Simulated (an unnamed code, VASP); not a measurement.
## One calculation of BP, two programs

```
B P
1.0
     0.00000    2.22295    2.22295
     2.22295    0.00000    2.22295
     2.22295    2.22295    0.00000
B P
1 1
Direct
  0.00000 0.00000 0.00000
  0.25000 0.25000 0.25000
```

Change from the starting cell: hydrostatic strain -2.0%.

Alike in both runs: task single point; functional HSE06; k mesh 6 × 6 × 6; no spin polarisation.

|  | VASP | unnamed code |
| --- | --- | --- |
| version | VASP 6.6.1 | unnamed code |
| potentials or method | VASP PAW PBE potentials, release 64 (B, P) | plane waves, PAW |
| plane-wave cutoff (eV) | 520 | 420 |
| occupations | gaussian, width 0.01 eV | fixed |
| valence electrons in the cell | 8 | 8 |

|  | VASP | unnamed code | unnamed code less VASP |
| --- | --- | --- | --- |
| gap on the k mesh at the Fermi level (eV) | 1.93 | 1.94 | +0.004 |
| pressure (GPa) | 9.5 | 10.2 | +0.68 |

The unnamed code's warnings: stress exchange threshold loose, stress scf threshold loose.

Time and hardware:

- unnamed code: 49 s of wall time on 1 NVIDIA H100 GPU, with 2 threads of an AMD EPYC 7R13 (Zen 3).

Each time is that of a single run on a shared host, so it is rough. A time includes anything else that the run computed. The unnamed code was a development build. These times show the scale of the cost.
